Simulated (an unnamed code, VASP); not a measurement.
## SnH in VASP and in the unnamed code

```
Sn H
1.0
     3.46633    0.00000    0.00000
    -1.73317    3.00193    0.00000
     0.00000    0.00000    5.93567
Sn H
2 2
Direct
  0.33333 0.66667 0.25000
  0.66667 0.33333 0.75000
  0.00000 0.00000 0.00000
  0.00000 0.00000 0.50000
```

Change from the starting cell: species swapped into the MnSb type (P6_3/mmc, No. 194).

Alike in both runs: functional PBE; k mesh 18 × 18 × 8; occupations gaussian, width 0.1 eV; no spin polarisation.

The unnamed code relaxed the structure, and its values are those at the end. VASP's run is a single point on that final structure, the one shown.

```csv
,VASP,unnamed code
version,VASP 6.6.1,unnamed code
potentials or method,"VASP PAW PBE potentials, release 64 (Sn_d, H)","scalar-relativistic, plane waves, PAW"
plane-wave cutoff (eV),520,420
valence electrons in the cell,30,30
```

```tsv
	VASP	unnamed code	unnamed code less VASP
gap on the k mesh at the Fermi level (eV)	none	none	-
pressure (GPa)	0.2	0.0	-0.18
```

A gap of «none» marks a metal or a gap that the smearing closes.

Time and hardware:

- unnamed code: 26 s of wall time on 1 thread of an Intel Xeon 6975P-C (Granite Rapids), started by `dft run input.yaml --threads 1 --pin off --max-ram 2560MiB --backend cpu --events-out ev --progress --plain --runs-dir out`.

Each time is that of a single run on a host shared with other jobs, which can slow it. The unnamed code's time covers its whole relaxation, of 5 steps. The unnamed code was a development build.
